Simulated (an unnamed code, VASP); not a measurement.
Two plane-wave programs on GaN

File INCAR:

```
ALGO = Normal ; EDIFF = 1E-6
ENCUT = 520 ; GGA = PE
ISIF = 2 ; ISMEAR = 0
LASPH = True ; LCHARG = False
LREAL = False ; LWAVE = False
NBANDS = 26 ; NELM = 80
PREC = Accurate ; SIGMA = 0.05
```

Contents of KPOINTS:

```
k-points
0
Gamma
  12 12 6
```

The input POSCAR:

```
GaN
1.0
    3.0845996707      0.0000000000      0.0000000000
   -1.5422998354      2.6713416753      0.0000000000
    0.0000000000      0.0000000000      5.2434900000
Ga N
2 2
Direct
    0.3333333333      0.6666666667      0.0000000000
    0.6666666667      0.3333333333      0.5000000000
    0.3333333333      0.6666666667      0.3750000000
    0.6666666667      0.3333333333      0.8750000000
```

Input for the unnamed code:

```yaml
crystal:
  lattice:
    - [3.0845996707, 0.0, 0.0]
    - [-1.5422998354, 2.6713416753, 0.0]
    - [0.0, 0.0, 5.24349]
  atoms:
    - { symbol: Ga, position: [0.3333333333, 0.6666666667, 0.0] }
    - { symbol: Ga, position: [0.6666666667, 0.3333333333, 0.5] }
    - { symbol: "N", position: [0.3333333333, 0.6666666667, 0.375] }
    - { symbol: "N", position: [0.6666666667, 0.3333333333, 0.875] }
basis:
  ecutwfc: 420
kpoints:
  mp_grid: { grid: [12, 12, 6] }
hamiltonian:
  xc: pbe
scf:
  occupations: { method: gaussian, width: 0.05 }
output:
  forces: true
  stress: true
  eigenvalues: true
```

Change from the starting cell: strain -0.030 along x and y, +0.015 along z, atoms carried along.

Alike in both runs: task single point; functional PBE; k mesh 12 × 12 × 6; occupations gaussian, width 0.05 eV; no spin polarisation.

|  | VASP | unnamed code |
| --- | --- | --- |
| version | VASP 6.6.1 | unnamed code |
| potentials or method | VASP PAW PBE potentials, release 64 (Ga_d, N) | scalar-relativistic, plane waves, PAW |
| plane-wave cutoff (eV) | 520 | 420 |
| valence electrons in the cell | 36 | 36 |

VASP gave:

- gap on the k mesh at the Fermi level (eV): 2.10
- least direct gap on the mesh (eV): 2.10
- pressure (GPa): 18.0
- traceless stress, the component that is largest in VASP (GPa): -11.77
- rms of the force components (eV/Å): 0.245

Question: Which values does the unnamed code return?

Answer: gap on the k mesh at the Fermi level (eV): 2.09; least direct gap on the mesh (eV): 2.09; pressure (GPa): 18.1; traceless stress, the component that is largest in VASP (GPa): -11.82; rms of the force components (eV/Å): 0.251.

Atom by atom the forces differ by 0.006 eV/Å (rms over components). The functional is the same, so the differences come from potentials, cutoffs and numerics.

Time and hardware:

- unnamed code: 3.7 s of wall time on 1 thread (processor not recorded), started by `dft run input.yaml --threads 1 --pin off --max-ram 1228MiB --backend cpu --events-out ev --progress --plain --runs-dir out`.

Each time is that of a single run on a shared host, so it is rough. A run may also have computed things that aren't shown. The unnamed code was a development build. These times show the scale of the cost.
